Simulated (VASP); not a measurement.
# Mg3Zr (P1) in VASP: notebook

Mg3Zr is run at these levels: LDA; tasks: single point.

Everything below comes from runs of VASP 6.6.1. Logs are shortened: lines on timing, memory, paths and dates and some standing lists are left out, and cuts for length are marked.

## 1. The cell of the first run

The typed cell holds 4 atoms: a = 4.872 Å, b = 4.881 Å, c = 4.876 Å, α = 60.10°, β = 60.15°, γ = 60.06°.

## 2. Single point, LDA

File INCAR:

```
SYSTEM = Mg3Zr
ALGO     = Normal         ! electronic algorithm
EDIFF    = 1E-7           ! SCF threshold, eV
ENCUT    = 520            ! plane-wave cutoff, eV
ISIF     = 2              ! what is computed and relaxed
ISMEAR   = 0              ! smearing method
LASPH    = .True.         ! aspherical terms in the spheres
LCHARG   = .False.        ! write CHGCAR
LREAL    = .False.        ! projectors in reciprocal space
LWAVE    = .False.        ! write WAVECAR
NBANDS   = 17             ! bands
NELM     = 100            ! most SCF steps
PREC     = Accurate       ! precision mode
SIGMA    = 0.05           ! smearing width, eV
```

File KPOINTS:

```
k-points
0
Gamma
  5 5 5
  0 0 0
```

File POSCAR:

```
Mg3Zr
1.0
   -0.0032350894      3.4419276226      3.4479577769
    3.4509240651     -0.0064427065      3.4511626506
    3.4509792356      3.4451900131     -0.0064964543
Mg Zr
3 1
Direct
    0.0043920141      0.0039390698     -0.0056516591
    0.2545707712      0.2554128382      0.2422392863
    0.7544098074      0.7562506589      0.7436413178
    0.5050376952      0.5042472058      0.4940929602
```

Potentials or basis: VASP PAW LDA potentials, release 64 (Mg, Zr_sv).

The run is started by

```sh
cat potpaw_LDA.64/Mg/POTCAR potpaw_LDA.64/Zr_sv/POTCAR > POTCAR
mpirun -np 1 vasp_std > vasp.out
```

OUTCAR:

```text
SYSTEM = Mg3Zr
   EDIFF = 1E-7
   ENCUT = 520
   ISIF = 2
   ISMEAR = 0
   LASPH = .True.
   LREAL = .False.
   NELM = 100
   PREC = Accurate

 ion  position               nearest neighbor table
   1  0.004  0.004  0.994-   3 2.98   2 2.98   2 2.99   2 2.99   3 2.99   3 2.99   2 3.00   3 3.00
                             4 3.45   4 3.45   4 3.45   4 3.45   4 3.45   4 3.46
   2  0.255  0.255  0.242-   1 2.98   4 2.98   1 2.99   4 2.99   1 2.99   4 2.99   4 3.00   1 3.00
                             3 3.44   3 3.44   3 3.45   3 3.45   3 3.46   3 3.46
   3  0.754  0.756  0.744-   1 2.98   4 2.98   4 2.99   1 2.99   1 2.99   4 2.99   4 2.99   1 3.00
                             2 3.44   2 3.44   2 3.45   2 3.45   2 3.46   2 3.46
   4  0.505  0.504  0.494-   3 2.98   2 2.98   2 2.99   3 2.99   2 2.99   3 2.99   3 2.99   2 3.00
                             1 3.45   1 3.45   1 3.45   1 3.45   1 3.45   1 3.46

  LATTYP: Found a triclinic cell.
 ALAT       =     8.4543584036
 B/A-ratio  =     0.5778805118
 C/A-ratio  =     0.8167550484
 COS(alpha) =     0.0000232643
 COS(beta)  =     0.4080154059
 COS(gamma) =     0.8663267809

  Lattice vectors:

 A1 = (  -3.4510344061,  -6.8968227327,   3.4641555592)
 A2 = (  -0.0000551705,  -3.4516327196,   3.4576591049)
 A3 = (  -6.9051383901,   0.0031803160,   0.0032915806)

Analysis of symmetry for initial positions (statically):
=====================================================================
 Subroutine PRICEL returns:
 Original cell was already a primitive cell.

 Routine SETGRP: Setting up the symmetry group for a
 triclinic supercell.

 Subroutine GETGRP returns: Found  1 space group operations
 (whereof  1 operations were pure point group operations)
 out of a pool of  2 trial point group operations.

The static configuration has the point symmetry C_1 .

Analysis of symmetry for dynamics (positions and initial velocities):
=====================================================================
 Subroutine PRICEL returns:
 Original cell was already a primitive cell.

 Routine SETGRP: Setting up the symmetry group for a
 triclinic supercell.

 Subroutine GETGRP returns: Found  1 space group operations
 (whereof  1 operations were pure point group operations)
 out of a pool of  2 trial point group operations.

The dynamic configuration has the point symmetry C_1 .

 Subroutine INISYM returns: Found  1 space group operations
 (whereof  1 operations are pure point group operations),
 and found     1 'primitive' translations

----------------------------------------------------------------------------------------

                                     Primitive cell

  volume of cell :      82.1783

  direct lattice vectors                    reciprocal lattice vectors
    -0.003235089  3.441927623  3.447957777    -0.144683722  0.145200161  0.144944782
     3.450924065 -0.006442707  3.451162651     0.144821967 -0.144792515  0.144675167
     3.450979236  3.445190013 -0.006496454     0.144817540  0.144926316 -0.144536977

  length of vectors
     4.871887628  4.880516576  4.876334086     0.251048712  0.250737270  0.250732317

  position of ions in fractional coordinates (direct lattice)
     0.004392014  0.003939070  0.994348341
     0.254570771  0.255412838  0.242239286
     0.754409807  0.756250659  0.743641318
     0.505037695  0.504247206  0.494092960

  ion indices of the primitive-cell ions
   primitive index   ion index
                 1           1
                 2           2
                 3           3
                 4           4

----------------------------------------------------------------------------------------

 KPOINTS: k-points

Automatic generation of k-mesh.
 Grid dimensions read from file:
 generate k-points for:    5    5    5

 Generating k-lattice:

  Cartesian coordinates                     Fractional coordinates (reciprocal lattice)
    -0.028936744  0.029040032  0.028988956     0.200000000  0.000000000 -0.000000000
     0.028964393 -0.028958503  0.028935033    -0.000000000  0.200000000 -0.000000000
     0.028963508  0.028985263 -0.028907395     0.000000000  0.000000000  0.200000000

  Length of vectors
     0.050209742  0.050147454  0.050146463

  Shift w.r.t. Gamma in fractional coordinates (k-lattice)
     0.000000000  0.000000000  0.000000000

 Subroutine IBZKPT returns following result:
 ===========================================

 Found     63 irreducible k-points:

 Following reciprocal coordinates:
            Coordinates               Weight
  0.000000  0.000000  0.000000      1.000000
  0.200000 -0.000000  0.000000      2.000000
  0.400000 -0.000000  0.000000      2.000000
 -0.000000  0.200000 -0.000000      2.000000
  0.200000  0.200000  0.000000      2.000000
  0.400000  0.200000  0.000000      2.000000
[... 16 lines left out ...]
 -0.200000  0.200000  0.200000      2.000000
 -0.000000  0.400000  0.200000      2.000000
 [... further k-points ...]
   k-points           NKPTS =     63   k-points in BZ     NKDIM =     63   number of bands    NBANDS=     17
   number of dos      NEDOS =    301   number of ions     NIONS =      4
   total plane-waves  NPLWV =  46656
   dimension x,y,z NGX =    36 NGY =   36 NGZ =   36
   dimension x,y,z NGXF=    72 NGYF=   72 NGZF=   72
   ions per type =               3   1
   NGX,Y,Z   is equivalent  to a cutoff of  12.28, 12.26, 12.27 a.u.
   NGXF,Y,Z  is equivalent  to a cutoff of  24.57, 24.53, 24.55 a.u.
 SYSTEM =  Mg3Zr
   PREC   = accura    normal or accurate (medium, high low for compatibility)
   ISTART =      0    job   : 0-new  1-cont  2-samecut
   ICHARG =      2    charge: 1-file 2-atom 10-const
   ISPIN  =      1    spin polarized calculation?
   LNONCOLLINEAR =      F non collinear calculations
   LSORBIT =      F    spin-orbit coupling
   LASPH  =      T    aspherical Exc in radial PAW
   ENCUT  =  520.0 eV  38.22 Ry    6.18 a.u.   9.06  9.07  9.07*2*pi/ulx,y,z
   NELM   =    100;   NELMIN=  2; NELMDL= -5     # of ELM steps
   EDIFF  = 0.1E-06   stopping-criterion for ELM
   LREAL  =      F    real-space projection
   EDIFFG = 0.1E-05   stopping-criterion for IOM
   NSW    =      0    number of steps for IOM
   IBRION =     -1    ionic relax: 0-MD 1-quasi-New 2-CG
   NFREE  =      0    steps in history (QN), initial steepest desc. (CG)
   ISIF   =      2    stress and relaxation
   ISYM   =      2    0-nonsym 1-usesym 2-fastsym
   POTIM  = 0.5000    time-step for ionic-motion
   TEBEG  =    0.0;   TEEND  =   0.0 temperature during run
   PSTRESS=    0.0 pullay stress
   NELECT =      18.0000    total number of electrons
   NUPDOWN=      -1.0000    fix difference up-down
   EMIN   =  10.00;   EMAX   =-10.00  energy-range for DOS
   EFERMI =   0.00;   METHOD = LEGACY
   ISMEAR =     0;   SIGMA  =   0.05  broadening in eV -4-tet -1-fermi 0-gaus
   EFERMI_NEDOS =   21; number of points for ismear=-14 and -15
   IALGO  =     38    algorithm
   IMIX   =      4    mixing-type and parameters
     AMIX     =   0.40;   BMIX     =  1.00
     AMIX_MAG =   1.60;   BMIX_MAG =  1.00
  volume/ion in A,a.u.               =      20.54       138.64
  Fermi-wavevector in a.u.,A,eV,Ry     =   0.986840  1.864856 13.250064  0.973852
  Thomas-Fermi vector in A             =   2.118250
   LORBIT       =      0    0 simple, 1 ext, 2 COOP (PROOUT), +10 PAW based schemes
   GGA     = CA    functional components
   LHFCALC =     F    Hartree Fock is set to
   AEXX    =    0.0000 exact exchange contribution
   IVDW    =     0    specifies the selected vdW correction
   LEPSILON=     F    determine dielectric tensor
   LRPA    =     F    only Hartree local field effects (RPA)
 non-spin polarized calculation
 Gauss-broadening in eV      SIGMA  =   0.05
  energy-cutoff  :      520.00
  volume of cell :       82.18
 maximum number of plane-waves:      2229
   NGX = 19   NGY = 19   NGZ = 19

 number of electron      18.0000000 magnetization

 Free energy of the ion-electron system (eV)
  ---------------------------------------------------
  ext. energy  EPLUGINS =         0.00000000
  ---------------------------------------------------
  free energy    TOTEN  =       -14.43769951 eV

  energy without entropy =      -14.43629695  energy(sigma->0) =      -14.43699823

 E-fermi :   4.6924     XC(G=0):  -9.8080

 val. band max:        4.6152393458   @ k =  -0.2000  -0.4000   0.2000
 cond. band min:       4.7208234578   @ k =   0.4000  -0.0000   0.4000
 fundamental gap:      0.1055841120
 Fermi energy:         4.6924370682

 k-point     1 :       0.0000    0.0000    0.0000
  band No.  band energies     occupation
      1     -44.1929      2.00000
      2     -22.3897      2.00000
      3     -22.3890      2.00000
      4     -22.3873      2.00000
      5      -2.2321      2.00000
      6       3.5136      2.00000
[... 9 lines left out ...]
     16      10.2597      0.00000
     17      10.2671      0.00000

 k-point     2 :       0.2000   -0.0000    0.0000
  band No.  band energies     occupation
      1     -44.1928      2.00000
      2     -22.3931      2.00000
      3     -22.3901      2.00000
      4     -22.3885      2.00000
      5      -1.8149      2.00000
      6       2.7482      2.00000
[... 9 lines left out ...]
     16       9.3716      0.00000
     17       9.4794      0.00000

 k-point     3 :       0.4000   -0.0000    0.0000
  band No.  band energies     occupation
      1     -44.1925      2.00000
      2     -22.4000      2.00000
      3     -22.3911      2.00000
      4     -22.3896      2.00000
      5      -0.6378      2.00000
      6       1.0711      2.00000
[... 392 lines left out ...]
 k-point    23 :      -0.2000    0.2000    0.2000
  band No.  band energies     occupation
      1     -44.1925      2.00000
      2     -22.3984      2.00000
      3     -22.3922      2.00000
      4     -22.3907      2.00000
      5      -0.7633      2.00000
      6       1.8759      2.00000
[... 9 lines left out ...]
     16       9.9233      0.00000
     17      10.4836      0.00000

 k-point    24 :      -0.0000    0.4000    0.2000
  band No.  band energies     occupation
      1     -44.1925      2.00000
      2     -22.3983      2.00000
      3     -22.3929      2.00000
      4     -22.3901      2.00000
      5      -0.7631      2.00000
      6       1.8609      2.00000
[... 9 lines left out ...]
     16       9.9163      0.00000
     17      10.4906      0.00000

 [... further k-points ...]

------------------------ aborting loop because EDIFF is reached ----------------------------------------

  FORCE on cell =-STRESS in cart. coord.  units (eV):
  Direction    XX          YY          ZZ          XY          YZ          ZX
  --------------------------------------------------------------------------------------
  -------------------------------------------------------------------------------------
  Total       -0.2460873     -0.2149344     -0.2476624      0.0242562      0.0710966      0.0210215
  in kB       -4.7978026     -4.1904357     -4.8285113      0.4729071      1.3861236      0.4098419
  external PRESSURE =      -4.6055832 kB  Pullay stress =       0.0000000 kB

 VOLUME and BASIS-vectors are now :
 -----------------------------------------------------------------------------
  energy-cutoff  :      520.00
  volume of cell :       82.18
      direct lattice vectors                 reciprocal lattice vectors
    -0.003235089  3.441927623  3.447957777    -0.144683722  0.145200161  0.144944782
     3.450924065 -0.006442707  3.451162651     0.144821967 -0.144792515  0.144675167
     3.450979236  3.445190013 -0.006496454     0.144817540  0.144926316 -0.144536977

 POSITION                                       TOTAL-FORCE (eV/Angst)
 -----------------------------------------------------------------------------------
      3.44505      3.44081      0.02228         0.005538     -0.013354      0.023298
      1.71655      1.70913      1.75765         0.005783      0.033250     -0.017753
      5.17361      5.15374      5.20629        -0.020161      0.015984     -0.025548
      3.44359      3.43730      3.47838         0.008839     -0.035880      0.020003
 -----------------------------------------------------------------------------------
    total drift:                               -0.000017     -0.000040     -0.000055

  FREE ENERGIE OF THE ION-ELECTRON SYSTEM (eV)
  ---------------------------------------------------
  free  energy   TOTEN  =       -14.4376995119 eV

  energy  without entropy=      -14.4362969485  energy(sigma->0) =      -14.43699823
```

Wall time 2.1 min (1 thread of Intel Xeon 8259CL, shared host); peak memory 0.23 GiB.

What came out:

```yaml
Free_energy: -14.4377 eV
Pressure: -0.5 GPa
Largest_force: 0.042 eV/Å
Band_gap_on_the_k_mesh: zero (bands 9 and 10 overlap by 0.54 eV)
```

Forces in eV/Å, atoms in the order of the input:
```
Mg   0.006 -0.013  0.023
Mg   0.006  0.033 -0.018
Mg  -0.020  0.016 -0.026
Zr   0.009 -0.036  0.020
```

## 3. Single point, LDA

This run uses another cell than the first one, of 20.50 Å³/atom.

File INCAR:

```
SYSTEM = Mg3Zr
  PREC = Accurate
  ENCUT = 520
  EDIFF = 1E-6
  ISMEAR = 0
  SIGMA = 0.05
  LREAL = .False.
  LASPH = .True.
  NELM = 60
  ALGO = Normal
  ISIF = 2
  LWAVE = .False.
  LCHARG = .True.
  LELF = .True.
  LVHAR = .True.
  NBANDS = 17
```

File KPOINTS:

```
Automatic mesh
0
Gamma
  5 5 5
  0 0 0
```

File POSCAR:

```
Mg3Zr
1.0
   -0.0031272189      3.4394201013      3.4454955020
    3.4483227640     -0.0061967953      3.4485617662
    3.4484040144      3.4425703030     -0.0062761120
Mg Zr
3 1
Direct
    0.0043422197      0.0043057595     -0.0059344122
    0.2548128932      0.2551002872      0.2428656088
    0.7547102052      0.7555922085      0.7437867895
    0.5045449832      0.5048515732      0.4936038735
```

Potentials or basis: VASP PAW LDA potentials, release 64 (Mg, Zr_sv).

The run is started by

```sh
cat potpaw_LDA.64/Mg/POTCAR potpaw_LDA.64/Zr_sv/POTCAR > POTCAR
mpirun -np 1 vasp_std > vasp.out
```

Run time: 1.9 min. Hardware: 1 thread of Intel Xeon 8259CL, shared host; peak memory 0.23 GiB.

Results (log left out):

| Item | Value |
| --- | --- |
| Free energy | -14.4384 eV |
| Pressure | -0.3 GPa |
| Largest force | 0.020 eV/Å |
| Band gap on the k mesh | zero (bands 9 and 10 overlap by 0.54 eV) |

Forces in eV/Å, atoms in the order of the input:
```
Mg   0.004 -0.004  0.017
Mg   0.002  0.007 -0.014
Mg  -0.010 -0.003 -0.017
Zr   0.004 -0.001  0.014
```

Stress tensor (GPa, compression positive):
```
-0.35  0.05  0.05
 0.05 -0.29  0.15
 0.05  0.15 -0.36
```

Levels at points of the mesh, in eV from the Fermi level:
```tsv
k point	band 6	band 7	band 8	band 9	band 10	band 11	band 12	band 13
(0.00, 0.00, 0.00)	-1.18	-1.18	-1.17	0.08	0.09	2.18	2.18	2.19
```
